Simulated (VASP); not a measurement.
# Na4CoSi (F-43m) in VASP: notebook, part 2 of 2

VASP 6.6.1.

### Step 4. Relaxation of cell and atoms, PBE, collinear spin, ferromagnetic start

Input file INCAR:

```
PREC = Accurate
ENCUT = 600
EDIFF = 1E-6
ISMEAR = 0
SIGMA = 0.1
LREAL = False
LASPH = True
NELM = 150
ALGO = Normal
ISIF = 3
LWAVE = False
LCHARG = False
ISPIN = 2
MAGMOM = 0 0 0 0 1.68 0
LORBIT = 11
LMAXMIX = 4
GGA = PE
IBRION = 2
NSW = 90
EDIFFG = -0.04
```

Input file KPOINTS:

```
Automatic mesh
0
Gamma
  4 4 4
```

Input file POSCAR:

```
Na4CoSi
1.0
    0.0000000000      3.7058059875      3.7058059875
    3.7058059875      0.0000000000      3.7058059875
    3.7058059875      3.7058059875      0.0000000000
Na Co Si
4 1 1
Direct
    0.3750000000      0.8750000000      0.3750000000
    0.3750000000      0.3750000000      0.8750000000
    0.3750000000      0.3750000000      0.3750000000
    0.8750000000      0.3750000000      0.3750000000
    0.0000000000      0.0000000000      0.0000000000
    0.7500000000      0.7500000000      0.7500000000
```

On the command line:

```sh
cat potpaw_PBE.64/Na_pv/POTCAR potpaw_PBE.64/Co/POTCAR potpaw_PBE.64/Si/POTCAR > POTCAR
mpirun -np 1 vasp_std > vasp.out
```

It took 4.2 min on 1 thread of AMD EPYC 9R45 (Zen 5), shared host; peak memory 0.31 GiB.

It converged, with:

| Item | Value |
| --- | --- |
| Free energy | -12.7973 eV |
| Relaxed volume | 20.87 Å³/atom |
| Relaxed cell | a = 5.616 Å, b = 5.616 Å, c = 5.616 Å, α = 60.00°, β = 60.00°, γ = 60.00° |
| Space group after relaxing (to 0.1 Å) | F-43m (No. 216) |
| Energy gained by relaxing | 50.5 meV/atom |
| Ionic steps | 7 |
| Pressure after relaxing | 0.1 GPa |
| Net moment | 0.00 μB per cell |
| Valence electrons inside the program's atomic spheres | Na 6.12; Co 7.79; Si 1.51 |

Step by step:
```tsv
step	energy change (eV)	largest force (eV/Å)	pressure (GPa)	volume (Å³)
1	0.0000	0.0193	8.26	101.78
2	-0.2312	0.0442	2.27	115.22
3	-0.2926	0.0446	0.75	121.67
4	-0.2602	0.0459	-1.43	135.27
5	-0.3032	0.0448	-0.14	125.91
6	-0.3029	0.0449	0.12	125.20
7	-0.3032	0.0191	0.12	125.22
```

Final structure:
```cif
data_structure
_symmetry_space_group_name_H-M 'P 1'
_symmetry_Int_Tables_number 1
_cell_length_a 5.6156
_cell_length_b 5.6156
_cell_length_c 5.6156
_cell_angle_alpha 60.000
_cell_angle_beta 60.000
_cell_angle_gamma 60.000
_cell_volume 125.22
loop_
_atom_site_label
_atom_site_type_symbol
_atom_site_fract_x
_atom_site_fract_y
_atom_site_fract_z
_atom_site_occupancy
Na1 Na 0.37494 0.87518 0.37494 1
Na2 Na 0.37494 0.37494 0.87518 1
Na3 Na 0.37494 0.37494 0.37494 1
Na4 Na 0.87518 0.37494 0.37494 1
Co1 Co 0.00000 0.00000 0.00000 1
Si1 Si 0.75000 0.75000 0.75000 1
```

Levels at points of the mesh, in eV from the Fermi level:
Spin up:
| k point | band 17 | band 18 | band 19 | band 20 | band 21 | band 22 | band 23 | band 24 |
| --- | --- | --- | --- | --- | --- | --- | --- | --- |
| (0.00, 0.00, 0.00) | -1.06 | -0.33 | -0.33 | 0.53 | 0.53 | 0.53 | 2.04 | 2.04 |
| (0.50, 0.00, 0.00) | -0.71 | -0.29 | -0.29 | -0.10 | 0.06 | 0.06 | 1.82 | 2.23 |
| (0.50, 0.50, 0.00) | -1.14 | -0.68 | -0.26 | -0.26 | -0.26 | 0.38 | 0.51 | 3.54 |
Spin down:
```tsv
k point	band 16	band 17	band 18	band 19	band 20	band 21	band 22	band 23	band 24	band 25
(0.00, 0.00, 0.00)	-1.06	-1.06	-0.33	-0.33	0.53	0.53	0.53	2.04	2.04	2.13
(0.50, 0.00, 0.00)	-1.08	-0.71	-0.29	-0.29	-0.10	0.06	0.06	1.82	2.23	2.23
(0.50, 0.50, 0.00)	-1.40	-1.14	-0.68	-0.26	-0.26	-0.26	0.38	0.51	3.54	4.35
```

Caveat: the k points lie up to 0.34 Å⁻¹ apart in the final cell; the volume moved by over 15 % at a fixed basis, so the end points are rough; the moments typed at the start vanished in this run.

### Step 5. Single point, PBE, collinear spin, ferromagnetic start

This run uses another cell than the first one, of 22.26 Å³/atom.

Input file INCAR:

```
SYSTEM = Na4CoSi
  PREC = Accurate
  ENCUT = 520
  EDIFF = 1E-6
  ISMEAR = 0
  SIGMA = 0.1
  LREAL = .False.
  LASPH = .True.
  NELM = 150
  ALGO = Normal
  ISIF = 2
  LWAVE = .False.
  LCHARG = .False.
  ISPIN = 2
  MAGMOM = 0 0 0 0 2.31 0
  LORBIT = 11
  LMAXMIX = 4
  GGA = PE
  NBANDS = 34
```

Input file KPOINTS:

```
Automatic mesh
0
Gamma
  8 8 8
  0 0 0
```

Input file POSCAR:

```
Na4CoSi
1.0
    0.0000000000      4.0568728537      4.0568728537
    4.0568728537      0.0000000000      4.0568728537
    4.0568728537      4.0568728537      0.0000000000
Na Co Si
4 1 1
Direct
    0.1256137895      0.6247954035      0.6247954035
    0.6247954035      0.6247954035      0.6247954035
    0.6247954035      0.1256137895      0.6247954035
    0.6247954035      0.6247954035      0.1256137895
    0.0000000000      0.0000000000      0.0000000000
    0.2500000000      0.2500000000      0.2500000000
```

Potentials or basis: VASP PAW PBE potentials, release 64 (Na_pv, Co, Si).

On the command line:

```sh
cat potpaw_PBE.64/Na_pv/POTCAR potpaw_PBE.64/Co/POTCAR potpaw_PBE.64/Si/POTCAR > POTCAR
mpirun -np 1 vasp_std > vasp.out
```

OUTCAR:

```text
SYSTEM = Na4CoSi
   PREC = Accurate
   ENCUT = 520
   EDIFF = 1E-6
   ISMEAR = 0
   LREAL = .False.
   LASPH = .True.
   NELM = 150
   ISIF = 2
   ISPIN = 2
   LORBIT = 11
   GGA = PE

 ion  position               nearest neighbor table
   1  0.126  0.625  0.625-
   2  0.625  0.625  0.625-
   3  0.625  0.126  0.625-
   4  0.625  0.625  0.126-
   5  0.000  0.000  0.000-
   6  0.250  0.250  0.250-

  LATTYP: Found a face centered cubic cell.
 ALAT       =     8.1137457074

  Lattice vectors:

 A1 = (   0.0000000000,   4.0568728537,   4.0568728537)
 A2 = (   4.0568728537,   0.0000000000,   4.0568728537)
 A3 = (   4.0568728537,   4.0568728537,   0.0000000000)

Analysis of symmetry for initial positions (statically):
=====================================================================
 Subroutine PRICEL returns:
 Original cell was already a primitive cell.

 Routine SETGRP: Setting up the symmetry group for a
 face centered cubic supercell.

 Subroutine GETGRP returns: Found 24 space group operations
 (whereof 24 operations were pure point group operations)
 out of a pool of 48 trial point group operations.

The static configuration has the point symmetry T_d .

Analysis of symmetry for dynamics (positions and initial velocities):
=====================================================================
 Subroutine PRICEL returns:
 Original cell was already a primitive cell.

 Routine SETGRP: Setting up the symmetry group for a
 face centered cubic supercell.

 Subroutine GETGRP returns: Found 24 space group operations
 (whereof 24 operations were pure point group operations)
 out of a pool of 48 trial point group operations.

The dynamic configuration has the point symmetry T_d .

Analysis of structural, dynamic, and magnetic symmetry:
=====================================================================
 Subroutine PRICEL returns:
 Original cell was already a primitive cell.

 Routine SETGRP: Setting up the symmetry group for a
 face centered cubic supercell.

 Subroutine GETGRP returns: Found 24 space group operations
 (whereof 24 operations were pure point group operations)
 out of a pool of 48 trial point group operations.

The overall configuration has the point symmetry T_d .

 Subroutine INISYM returns: Found 24 space group operations
 (whereof 24 operations are pure point group operations),
 and found     1 'primitive' translations

----------------------------------------------------------------------------------------

                                     Primitive cell

  volume of cell :     133.5378

  direct lattice vectors                    reciprocal lattice vectors
     0.000000000  4.056872854  4.056872854    -0.123247639  0.123247639  0.123247639
     4.056872854  0.000000000  4.056872854     0.123247639 -0.123247639  0.123247639
     4.056872854  4.056872854  0.000000000     0.123247639  0.123247639 -0.123247639

  length of vectors
     5.737284611  5.737284611  5.737284611     0.213471172  0.213471172  0.213471172

  position of ions in fractional coordinates (direct lattice)
     0.125613790  0.624795404  0.624795404
     0.624795404  0.624795404  0.624795404
     0.624795404  0.125613790  0.624795404
     0.624795404  0.624795404  0.125613790
[... 88 lines left out ...]
   NFREE  =      0    steps in history (QN), initial steepest desc. (CG)
   ISIF   =      2    stress and relaxation
   ISYM   =      2    0-nonsym 1-usesym 2-fastsym
   POTIM  = 0.5000    time-step for ionic-motion
   TEBEG  =    0.0;   TEEND  =   0.0 temperature during run
   PSTRESS=    0.0 pullay stress
   NELECT =      41.0000    total number of electrons
   NUPDOWN=      -1.0000    fix difference up-down
   EMIN   =  10.00;   EMAX   =-10.00  energy-range for DOS
   EFERMI =   0.00;   METHOD = LEGACY
   ISMEAR =     0;   SIGMA  =   0.10  broadening in eV -4-tet -1-fermi 0-gaus
   EFERMI_NEDOS =   21; number of points for ismear=-14 and -15
   IALGO  =     38    algorithm
   IMIX   =      4    mixing-type and parameters
     AMIX     =   0.40;   BMIX     =  1.00
     AMIX_MAG =   1.60;   BMIX_MAG =  1.00
  volume/ion in A,a.u.               =      22.26       150.19
  Fermi-wavevector in a.u.,A,eV,Ry     =   1.104421  2.087053 16.595653  1.219746
  Thomas-Fermi vector in A             =   2.240894
   LORBIT       =     11    0 simple, 1 ext, 2 COOP (PROOUT), +10 PAW based schemes
   GGA     = PE    functional components
   LHFCALC =     F    Hartree Fock is set to
   AEXX    =    0.0000 exact exchange contribution
   IVDW    =     0    specifies the selected vdW correction
   LEPSILON=     F    determine dielectric tensor
   LRPA    =     F    only Hartree local field effects (RPA)
 spin polarized calculation
 Gauss-broadening in eV      SIGMA  =   0.10
  energy-cutoff  :      520.00
  volume of cell :      133.54
 maximum number of plane-waves:      3647
 NGX is ok and might be reduce to    48

 number of electron      40.9999990 magnetization       1.9164452

 Free energy of the ion-electron system (eV)
  ---------------------------------------------------
  ext. energy  EPLUGINS =         0.00000000
  ---------------------------------------------------
  free energy    TOTEN  =       -13.12366991 eV

  energy without entropy =      -13.07728531  energy(sigma->0) =      -13.10047761

 E-fermi :   2.8222     XC(G=0):  -8.5196

 val. band max:        2.8221349636   @ k =   0.5000   0.3750   0.0000
 cond. band min:       2.8224001140   @ k =  -0.3750   0.3750   0.0000
 fundamental gap:      0.0002651503
 Fermi energy:         2.8221597826

 spin component 1

 k-point     1 :       0.0000    0.0000    0.0000
  band No.  band energies     occupation
      1     -22.5892      1.00000
      2     -22.3366      1.00000
      3     -22.3366      1.00000
      4     -22.3366      1.00000
      5     -22.2183      1.00000
      6     -22.2183      1.00000
[... 829 lines left out ...]
     31       9.6474      0.00000
     32       9.8612      0.00000

 [... further k-points ...]

 spin component 2

 k-point     1 :       0.0000    0.0000    0.0000
  band No.  band energies     occupation
      1     -22.5930      1.00000
      2     -22.3398      1.00000
      3     -22.3398      1.00000
      4     -22.3398      1.00000
      5     -22.2210      1.00000
      6     -22.2210      1.00000
[... 829 lines left out ...]
     31       9.6780      0.00000
     32       9.9384      0.00000

 [... further k-points ...]

 [bands above 32 left out]

------------------------ aborting loop because EDIFF is reached ----------------------------------------

  FORCE on cell =-STRESS in cart. coord.  units (eV):
  Direction    XX          YY          ZZ          XY          YZ          ZX
  --------------------------------------------------------------------------------------
  -------------------------------------------------------------------------------------
  Total       -0.0048497     -0.0048497     -0.0048497     -0.0000000      0.0000000      0.0000000
  in kB       -0.0581861     -0.0581861     -0.0581861     -0.0000000      0.0000000      0.0000000
  external PRESSURE =      -0.0581861 kB  Pullay stress =       0.0000000 kB

 VOLUME and BASIS-vectors are now :
 -----------------------------------------------------------------------------
  energy-cutoff  :      520.00
  volume of cell :      133.54
      direct lattice vectors                 reciprocal lattice vectors
     0.000000000  4.056872854  4.056872854    -0.123247639  0.123247639  0.123247639
     4.056872854  0.000000000  4.056872854     0.123247639 -0.123247639  0.123247639
     4.056872854  4.056872854  0.000000000     0.123247639  0.123247639 -0.123247639

 POSITION                                       TOTAL-FORCE (eV/Angst)
 -----------------------------------------------------------------------------------
      5.06943      3.04431      3.04431         0.000780     -0.000780     -0.000780
      5.06943      5.06943      5.06943         0.000780      0.000780      0.000780
      3.04431      5.06943      3.04431        -0.000780      0.000780     -0.000780
      3.04431      3.04431      5.06943        -0.000780     -0.000780      0.000780
      0.00000      0.00000      0.00000        -0.000000     -0.000000     -0.000000
      2.02844      2.02844      2.02844        -0.000000     -0.000000     -0.000000
 -----------------------------------------------------------------------------------
    total drift:                               -0.000000     -0.000000      0.000000

  FREE ENERGIE OF THE ION-ELECTRON SYSTEM (eV)
  ---------------------------------------------------
  free  energy   TOTEN  =       -13.1236699143 eV

  energy  without entropy=      -13.0772853051  energy(sigma->0) =      -13.10047761

 total charge

# of ion       s       p       d       tot
------------------------------------------
    1        0.119   5.987   0.000   6.106
    2        0.119   5.987   0.000   6.106
    3        0.119   5.987   0.000   6.106
    4        0.119   5.987   0.000   6.106
    5        0.361   0.112   7.226   7.699
    6        0.849   0.663   0.000   1.512
--------------------------------------------------
tot          1.687  24.723   7.226  33.635

 magnetization (x)

# of ion       s       p       d       tot
------------------------------------------
    1       -0.002  -0.001   0.000  -0.004
    2       -0.002  -0.001   0.000  -0.004
    3       -0.002  -0.001   0.000  -0.004
    4       -0.002  -0.001   0.000  -0.004
    5        0.019   0.012   1.861   1.891
    6        0.010   0.014   0.000   0.024
--------------------------------------------------
tot          0.019   0.021   1.861   1.901
```

Run time: 4.9 min. Hardware: 1 thread of AMD EPYC 9R45 (Zen 5), shared host; peak memory 0.49 GiB.

What came out:

```
Free energy                                           : -13.1237 eV
Pressure                                              : 0.0 GPa
Net moment                                            : 1.92 μB per cell
Site moments                                          : Na -0.00; Co +1.89; Si +0.02 μB
Valence electrons inside the program's atomic spheres : Na 6.11; Co 7.70; Si 1.51
```

Levels at points of the mesh, in eV from the Fermi level:
Spin up:
```csv
k point,band 19,band 20,band 21,band 22,band 23,band 24,band 25,band 26
"(0.00, 0.00, 0.00)",-1.66,-0.27,-0.27,-0.27,1.50,1.65,1.65,1.65
"(0.50, 0.00, 0.00)",-1.71,-0.95,-0.67,-0.67,1.40,1.75,1.75,2.70
"(0.50, 0.50, 0.00)",-1.63,-1.49,-1.49,-0.65,-0.29,3.02,3.81,3.81
```
Spin down:
| k point | band 17 | band 18 | band 19 | band 20 | band 21 | band 22 |
| --- | --- | --- | --- | --- | --- | --- |
| (0.00, 0.00, 0.00) | -1.02 | -0.60 | -0.60 | 0.62 | 0.62 | 0.62 |
| (0.50, 0.00, 0.00) | -0.92 | -0.47 | -0.47 | 0.01 | 0.13 | 0.13 |
| (0.50, 0.50, 0.00) | -1.33 | -0.93 | -0.55 | -0.01 | -0.01 | 0.23 |

### Step 6. Summary

| cell | k mesh | gap on the mesh (eV) | pressure (GPa) | moment (μB) |
| --- | --- | --- | --- | --- |
| a = 5.241 Å, angles 60.0°, 6 atoms, atomic positions A | 4 × 4 × 4 | none | 8.3 | 1.47 |
| a = 5.738 Å, angles 60.0°, 6 atoms, atomic positions B | 4 × 4 × 4 | none | 0.1 | 2.25 |
| a = 5.737 Å, angles 60.0°, 6 atoms, atomic positions C | 8 × 8 × 8 | none | 0.0 | 1.92 |

Alike in all rows: task single point; level PBE; potentials or basis VASP PAW PBE potentials, release 64 (Na_pv, Co, Si); spin collinear, ferromagnetic start; cutoff (eV) 520; smearing gaussian 0.1 eV.

Caveats: some runs use coarse meshes.

Absolute energies hang on the potentials; compare differences alone.

The gap in the log of VASP goes by the Fermi energy; the results here count the filled bands.